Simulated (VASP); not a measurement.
# W3N4 (Pm-3m) in VASP: single point with PBEsol

Aim: the single point of W3N4 with PBEsol.

Program: VASP 6.6.1. These are calculated values, not measurements. Logs are shortened: lines on timing, memory, paths and dates and some standing lists are left out, and cuts for length are marked.

## (1) The cell of the first run

The structure is cubic, space group Pm-3m (No. 221). The conventional cell has a = 4.181 Å, b = 4.181 Å, c = 4.181 Å, α = 90.00°, β = 90.00°, γ = 90.00°. W (site symmetry 4/mmm) has 6 N at 2.09 Å within 2.8 Å. Within 2.8 Å of N (site symmetry m-3m) lie 6 W at 2.09 Å. N (site symmetry 4/mmm) has 4 W at 2.09 Å within 2.8 Å.

## (2) Single point, PBEsol

Input file INCAR:

```
SYSTEM = W3N4
  ALGO = Normal
  EDIFF = 1E-6
  ENCUT = 1330
  GGA = PS
  GGA_COMPAT = .FALSE.
  ISIF = 2
  ISMEAR = -1
  LASPH = .TRUE.
  LCHARG = .FALSE.
  LREAL = .FALSE.
  LWAVE = .FALSE.
  NBANDS = 40
  NELM = 120
  PREC = Accurate
  SIGMA = 0.05
```

Input file KPOINTS:

```
k-points
0
G
  6 6 6
  0 0 0
```

Input file POSCAR:

```
W3N4
1.0
    4.1811679466      0.0000000000      0.0000000000
    0.0000000000      4.1811679466      0.0000000000
    0.0000000000      0.0000000000      4.1811679466
W N
3 4
Direct
    0.5000000000      0.5000000000      0.0000000000
    0.0000000000      0.5000000000      0.5000000000
    0.5000000000      0.0000000000      0.5000000000
    0.5000000000      0.5000000000      0.5000000000
    0.5000000000      0.0000000000      0.0000000000
    0.0000000000      0.0000000000      0.5000000000
    0.0000000000      0.5000000000      0.0000000000
```

Potentials or basis: VASP PAW PBE potentials, release 64 (W_sv, N_h).

Command:

```console
$ cat potpaw_PBE.64/W_sv/POTCAR potpaw_PBE.64/N_h/POTCAR > POTCAR
$ mpirun -np 1 vasp_std > vasp.out
```

OUTCAR:

```text
SYSTEM = W3N4
   EDIFF = 1E-6
   ENCUT = 1330
   GGA = PS
   ISIF = 2
   ISMEAR = -1
   LASPH = .TRUE.
   LREAL = .FALSE.
   NELM = 120
   PREC = Accurate

 ion  position               nearest neighbor table
   1  0.500  0.500  0.000-   4 2.09   5 2.09   7 2.09   4 2.09   5 2.09   7 2.09   3 2.96   3 2.96
                             3 2.96   2 2.96   3 2.96   2 2.96   2 2.96   2 2.96
   2  0.000  0.500  0.500-   4 2.09   6 2.09   7 2.09   7 2.09   6 2.09   4 2.09   3 2.96   3 2.96
                             1 2.96   1 2.96   3 2.96   1 2.96   1 2.96   3 2.96
   3  0.500  0.000  0.500-   4 2.09   5 2.09   6 2.09   5 2.09   4 2.09   6 2.09   2 2.96   1 2.96
                             2 2.96   1 2.96   1 2.96   2 2.96   1 2.96   2 2.96
   4  0.500  0.500  0.500-   1 2.09   2 2.09   3 2.09   1 2.09   3 2.09   2 2.09
   5  0.500  0.000  0.000-   1 2.09   3 2.09   3 2.09   1 2.09
   6  0.000  0.000  0.500-   2 2.09   3 2.09   2 2.09   3 2.09
   7  0.000  0.500  0.000-   1 2.09   2 2.09   2 2.09   1 2.09

  LATTYP: Found a simple cubic cell.
 ALAT       =     4.1811679466

  Lattice vectors:

 A1 = (   4.1811679466,   0.0000000000,   0.0000000000)
 A2 = (   0.0000000000,   4.1811679466,   0.0000000000)
 A3 = (   0.0000000000,   0.0000000000,   4.1811679466)

Analysis of symmetry for initial positions (statically):
=====================================================================
 Subroutine PRICEL returns:
 Original cell was already a primitive cell.

 Routine SETGRP: Setting up the symmetry group for a
 simple cubic supercell.

 Subroutine GETGRP returns: Found 48 space group operations
 (whereof 48 operations were pure point group operations)
 out of a pool of 48 trial point group operations.

The static configuration has the point symmetry O_h .

Analysis of symmetry for dynamics (positions and initial velocities):
=====================================================================
 Subroutine PRICEL returns:
 Original cell was already a primitive cell.

 Routine SETGRP: Setting up the symmetry group for a
 simple cubic supercell.

 Subroutine GETGRP returns: Found 48 space group operations
 (whereof 48 operations were pure point group operations)
 out of a pool of 48 trial point group operations.

The dynamic configuration has the point symmetry O_h .

 Subroutine INISYM returns: Found 48 space group operations
 (whereof 48 operations are pure point group operations),
 and found     1 'primitive' translations

----------------------------------------------------------------------------------------

                                     Primitive cell

  volume of cell :      73.0959

  direct lattice vectors                    reciprocal lattice vectors
     4.181167947  0.000000000  0.000000000     0.239167623  0.000000000  0.000000000
     0.000000000  4.181167947  0.000000000     0.000000000  0.239167623  0.000000000
     0.000000000  0.000000000  4.181167947     0.000000000  0.000000000  0.239167623

  length of vectors
     4.181167947  4.181167947  4.181167947     0.239167623  0.239167623  0.239167623

  position of ions in fractional coordinates (direct lattice)
     0.500000000  0.500000000  0.000000000
     0.000000000  0.500000000  0.500000000
     0.500000000  0.000000000  0.500000000
     0.500000000  0.500000000  0.500000000
     0.500000000  0.000000000  0.000000000
     0.000000000  0.000000000  0.500000000
     0.000000000  0.500000000  0.000000000

  ion indices of the primitive-cell ions
   primitive index   ion index
                 1           1
                 2           2
                 3           3
                 4           4
                 5           5
                 6           6
                 7           7

----------------------------------------------------------------------------------------

 KPOINTS: k-points

Automatic generation of k-mesh.
 Grid dimensions read from file:
 generate k-points for:    6    6    6

 Generating k-lattice:

  Cartesian coordinates                     Fractional coordinates (reciprocal lattice)
     0.039861271  0.000000000  0.000000000     0.166666667  0.000000000  0.000000000
     0.000000000  0.039861271  0.000000000     0.000000000  0.166666667  0.000000000
     0.000000000  0.000000000  0.039861271     0.000000000  0.000000000  0.166666667

  Length of vectors
     0.039861271  0.039861271  0.039861271

  Shift w.r.t. Gamma in fractional coordinates (k-lattice)
     0.000000000  0.000000000  0.000000000

 Subroutine IBZKPT returns following result:
 ===========================================

 Found     20 irreducible k-points:

 Following reciprocal coordinates:
            Coordinates               Weight
  0.000000  0.000000  0.000000      1.000000
  0.166667  0.000000  0.000000      6.000000
  0.333333  0.000000  0.000000      6.000000
  0.500000  0.000000  0.000000      3.000000
  0.166667  0.166667  0.000000     12.000000
  0.333333  0.166667  0.000000     24.000000
[... 12 lines left out ...]
  0.500000  0.500000  0.333333      6.000000
  0.500000  0.500000  0.500000      1.000000
   k-points           NKPTS =     20   k-points in BZ     NKDIM =     20   number of bands    NBANDS=     40
   number of dos      NEDOS =    301   number of ions     NIONS =      7
   total plane-waves  NPLWV = 125000
   dimension x,y,z NGX =    50 NGY =   50 NGZ =   50
   dimension x,y,z NGXF=   100 NGYF=  100 NGZF=  100
   ions per type =               3   4
   NGX,Y,Z   is equivalent  to a cutoff of  19.88, 19.88, 19.88 a.u.
   NGXF,Y,Z  is equivalent  to a cutoff of  39.76, 39.76, 39.76 a.u.
 SYSTEM =  W3N4
   PREC   = accura    normal or accurate (medium, high low for compatibility)
   ISTART =      0    job   : 0-new  1-cont  2-samecut
   ICHARG =      2    charge: 1-file 2-atom 10-const
   ISPIN  =      1    spin polarized calculation?
   LNONCOLLINEAR =      F non collinear calculations
   LSORBIT =      F    spin-orbit coupling
   LASPH  =      T    aspherical Exc in radial PAW
   ENCUT  = 1330.0 eV  97.75 Ry    9.89 a.u.  12.43 12.43 12.43*2*pi/ulx,y,z
   NELM   =    120;   NELMIN=  2; NELMDL= -5     # of ELM steps
   EDIFF  = 0.1E-05   stopping-criterion for ELM
   LREAL  =      F    real-space projection
   EDIFFG = 0.1E-04   stopping-criterion for IOM
   NSW    =      0    number of steps for IOM
   IBRION =     -1    ionic relax: 0-MD 1-quasi-New 2-CG
   NFREE  =      0    steps in history (QN), initial steepest desc. (CG)
   ISIF   =      2    stress and relaxation
   ISYM   =      2    0-nonsym 1-usesym 2-fastsym
   POTIM  = 0.5000    time-step for ionic-motion
   TEBEG  =    0.0;   TEEND  =   0.0 temperature during run
   PSTRESS=    0.0 pullay stress
   NELECT =      62.0000    total number of electrons
   NUPDOWN=      -1.0000    fix difference up-down
   EMIN   =  10.00;   EMAX   =-10.00  energy-range for DOS
   EFERMI =   0.00;   METHOD = LEGACY
   ISMEAR =    -1;   SIGMA  =   0.05  broadening in eV -4-tet -1-fermi 0-gaus
   EFERMI_NEDOS =   21; number of points for ismear=-14 and -15
   IALGO  =     38    algorithm
   IMIX   =      4    mixing-type and parameters
     AMIX     =   0.40;   BMIX     =  1.00
     AMIX_MAG =   1.60;   BMIX_MAG =  1.00
  volume/ion in A,a.u.               =      10.44        70.47
  Fermi-wavevector in a.u.,A,eV,Ry     =   1.549677  2.928464 32.674364  2.401498
  Thomas-Fermi vector in A             =   2.654449
   LORBIT       =      0    0 simple, 1 ext, 2 COOP (PROOUT), +10 PAW based schemes
   GGA     = PS    functional components
   LHFCALC =     F    Hartree Fock is set to
   AEXX    =    0.0000 exact exchange contribution
   IVDW    =     0    specifies the selected vdW correction
   LEPSILON=     F    determine dielectric tensor
   LRPA    =     F    only Hartree local field effects (RPA)
 non-spin polarized calculation
  energy-cutoff  :     1330.00
  volume of cell :       73.10
 maximum number of plane-waves:      8121
 NGX is ok and might be reduce to    50

 number of electron      62.0000002 magnetization

 Free energy of the ion-electron system (eV)
  ---------------------------------------------------
  ext. energy  EPLUGINS =         0.00000000
  ---------------------------------------------------
  free energy    TOTEN  =       -77.26721650 eV

  energy without entropy =      -77.21226734  energy(sigma->0) =      -77.23974192

 E-fermi :  11.2064     XC(G=0): -13.3452

 val. band max:       11.1843781480   @ k =   0.5000   0.1667   0.0000
 cond. band min:      11.2181064377   @ k =   0.5000   0.1667   0.1667
 fundamental gap:      0.0337282898
 Fermi energy:        11.2064176946

 k-point     1 :       0.0000    0.0000    0.0000
  band No.  band energies     occupation
      1     -64.5193      2.00000
      2     -64.4464      2.00000
      3     -64.4464      2.00000
      4     -29.1750      2.00000
      5     -29.1750      2.00000
      6     -29.1750      2.00000
[... 32 lines left out ...]
     39      13.9388      0.00000
     40      13.9388      0.00000

 k-point     2 :       0.1667    0.0000    0.0000
  band No.  band energies     occupation
      1     -64.5151      2.00000
      2     -64.4507      2.00000
      3     -64.4464      2.00000
      4     -29.1555      2.00000
      5     -29.1555      2.00000
      6     -29.1448      2.00000
[... 32 lines left out ...]
     39      13.7304      0.00000
     40      13.9409      0.00000

 k-point     3 :       0.3333    0.0000    0.0000
  band No.  band energies     occupation
      1     -64.5040      2.00000
      2     -64.4618      2.00000
      3     -64.4464      2.00000
      4     -29.1113      2.00000
      5     -29.1113      2.00000
      6     -29.0644      2.00000
[... 681 lines left out ...]
  band No.  band energies     occupation
      1     -64.4706      2.00000
      2     -64.4706      2.00000
      3     -64.4706      2.00000
      4     -29.5418      2.00000
      5     -28.9931      2.00000
      6     -28.9532      2.00000
[... 32 lines left out ...]
     39      17.5288      0.00000
     40      17.5288      0.00000

 k-point    20 :       0.5000    0.5000    0.5000
  band No.  band energies     occupation
      1     -64.4706      2.00000
      2     -64.4706      2.00000
      3     -64.4706      2.00000
      4     -29.5940      2.00000
      5     -28.9926      2.00000
      6     -28.9926      2.00000
[... 32 lines left out ...]
     39      17.0311      0.00000
     40      17.0311      0.00000

------------------------ aborting loop because EDIFF is reached ----------------------------------------

  FORCE on cell =-STRESS in cart. coord.  units (eV):
  Direction    XX          YY          ZZ          XY          YZ          ZX
  --------------------------------------------------------------------------------------
  -------------------------------------------------------------------------------------
  Total        0.7008281      0.7008281      0.7008281      0.0000000     -0.0000000      0.0000000
  in kB       15.3613445     15.3613445     15.3613445      0.0000000     -0.0000000      0.0000000
  external PRESSURE =      15.3613445 kB  Pullay stress =       0.0000000 kB

 VOLUME and BASIS-vectors are now :
 -----------------------------------------------------------------------------
  energy-cutoff  :     1330.00
  volume of cell :       73.10
      direct lattice vectors                 reciprocal lattice vectors
     4.181167947  0.000000000  0.000000000     0.239167623  0.000000000  0.000000000
     0.000000000  4.181167947  0.000000000     0.000000000  0.239167623  0.000000000
     0.000000000  0.000000000  4.181167947     0.000000000  0.000000000  0.239167623

 POSITION                                       TOTAL-FORCE (eV/Angst)
 -----------------------------------------------------------------------------------
      2.09058      2.09058      0.00000         0.000000      0.000000      0.000000
      0.00000      2.09058      2.09058         0.000000      0.000000      0.000000
      2.09058      0.00000      2.09058         0.000000      0.000000      0.000000
      2.09058      2.09058      2.09058         0.000000      0.000000      0.000000
      2.09058      0.00000      0.00000         0.000000      0.000000      0.000000
      0.00000      0.00000      2.09058         0.000000      0.000000      0.000000
      0.00000      2.09058      0.00000         0.000000      0.000000      0.000000
 -----------------------------------------------------------------------------------
    total drift:                                0.000000      0.000000      0.000000

  FREE ENERGIE OF THE ION-ELECTRON SYSTEM (eV)
  ---------------------------------------------------
  free  energy   TOTEN  =       -77.2672165037 eV

  energy  without entropy=      -77.2122673424  energy(sigma->0) =      -77.23974192
```

It took 2.7 min on 1 thread of Intel Xeon Platinum 8488C (Sapphire Rapids), shared host; peak memory 0.45 GiB.

What came out:

```yaml
Free_energy: -77.2672 eV
Pressure: 1.5 GPa
Band_gap_on_the_k_mesh: zero (bands 31 and 32 overlap by 2.62 eV)
```

Caveat: the PAW data sets were made with another functional, which shifts forces and pressure a little; spin-orbit coupling is left out, which moves the levels of the heavy elements.

The gap in the log of VASP goes by the Fermi energy; the results here count the filled bands.